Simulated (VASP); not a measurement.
CsSnI3:

```
CELL_PARAMETERS angstrom
6.05425 0.00000 0.00000
0.00000 6.05425 0.00000
0.00000 0.00000 6.05425
ATOMIC_POSITIONS crystal
Cs 0.00000 0.00000 0.00000
Sn 0.50000 0.50000 0.50000
I 0.50000 0.50000 0.00000
I 0.50000 0.00000 0.50000
I 0.00000 0.50000 0.50000
```

This cell differs from its parent crystal: strain -3.0%.

Base run:

| Item | Value |
| --- | --- |
| Program | VASP 6.6.1 |
| Functional | r2SCAN |
| Potentials or basis | VASP PAW PBE potentials, release 64 (Cs_sv, Sn_d, I) |
| Cutoff | 520 eV |
| k mesh | 4 × 4 × 4 |
| Occupations | fermi-dirac, width 0.02 eV |
| Spin | no spin polarisation |

Its results: band gap on the k mesh 0.04 eV; pressure 1.9 GPa.

Q: The run is repeated on the same cell with these changes: functional from r2SCAN to HSE06; k mesh from 4 × 4 × 4 to 2 × 2 × 2. What comes out?

A: Band gap on the k mesh 0.40 eV; pressure 3.7 GPa.

Several settings changed at once.

Caveats: some runs use coarse meshes; the PAW data sets were made with another functional, which shifts forces and pressure a little; spin-orbit coupling is left out, which moves the levels of the heavy elements; semilocal functionals underestimate gaps, and a narrow one can read as zero (at least some runs).

A k mesh can miss the band edges.

Wall time of the runs with 5 atoms in the input: HSE06 single point, 3.5 min on one MPI rank of AMD EPYC 9R45 (Zen 5); r2SCAN single point, 4.6 min on one MPI rank of Intel Xeon Platinum 8259CL (Skylake/Cascade Lake). Launch command: `mpirun -np 1 vasp_std > vasp.out`. This isn't a like-for-like benchmark. The hosts were shared with other jobs.
